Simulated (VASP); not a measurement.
Here is a VASP 6.6.1 calculation.

Contents of INCAR:

```
SYSTEM = B6As
PREC = Accurate ; ENCUT = 560
EDIFF = 1E-6 ; ISMEAR = 0
SIGMA = 0.1 ; LREAL = .FALSE.
LASPH = .TRUE. ; NELM = 120
ALGO = Normal ; ISIF = 2
LWAVE = .FALSE. ; LCHARG = .FALSE.
GGA = PE ; NBANDS = 26
GGA_COMPAT = .FALSE.
```

KPOINTS

```
Automatic mesh
0
G
  9 9 10
  0 0 0
```

POSCAR

```
B6As
1.0
    5.4577668847      0.0000000000      0.0000000000
   -2.7288834423      4.7265647701      0.0000000000
    0.0000000000      0.0000000000      3.7177788935
B As
6 1
Direct
    0.3516535247      0.0000000000      0.0000000000
    0.0000000000      0.3516535247      0.0000000000
    0.6483464753      0.6483464753      0.0000000000
    0.6483464753      0.0000000000      0.0000000000
    0.0000000000      0.6483464753      0.0000000000
    0.3516535247      0.3516535247      0.0000000000
    0.0000000000      0.0000000000      0.0000000000
```

Potentials or basis: VASP PAW PBE potentials, release 64 (B, As_d).

The run is started by

```bash
$ cat potpaw_PBE.64/B/POTCAR potpaw_PBE.64/As_d/POTCAR > POTCAR
$ mpirun -np 1 vasp_std > vasp.out
```

Question: Estimate the largest force.

Answer: 0.011 eV/Å.

Question: Predict the band gap on the k mesh.

Answer: Zero (an odd number of electrons rules out a gap without spin polarisation).

Question: Estimate the pressure.

Answer: -0.2 GPa.

Forces in eV/Å, atoms in the order of the input:
```
B   -0.011  0.000  0.000
B    0.006 -0.010  0.000
B    0.006  0.010  0.000
B    0.011  0.000  0.000
B   -0.006  0.010  0.000
B   -0.006 -0.010  0.000
As   0.000  0.000  0.000
```

Caveat: this functional lacks dispersion, which binds layers or chains, so the pressure and a relaxed spacing across them are unreliable; an odd number of electrons without spin polarisation forces a metal; a magnetic or distorted state may lie lower.

Run time: the PBE single point behind this (7 atoms in its input) took 2.3 min of wall time on one MPI rank of Intel Xeon Platinum 8375C (Ice Lake). The host was shared with other jobs.
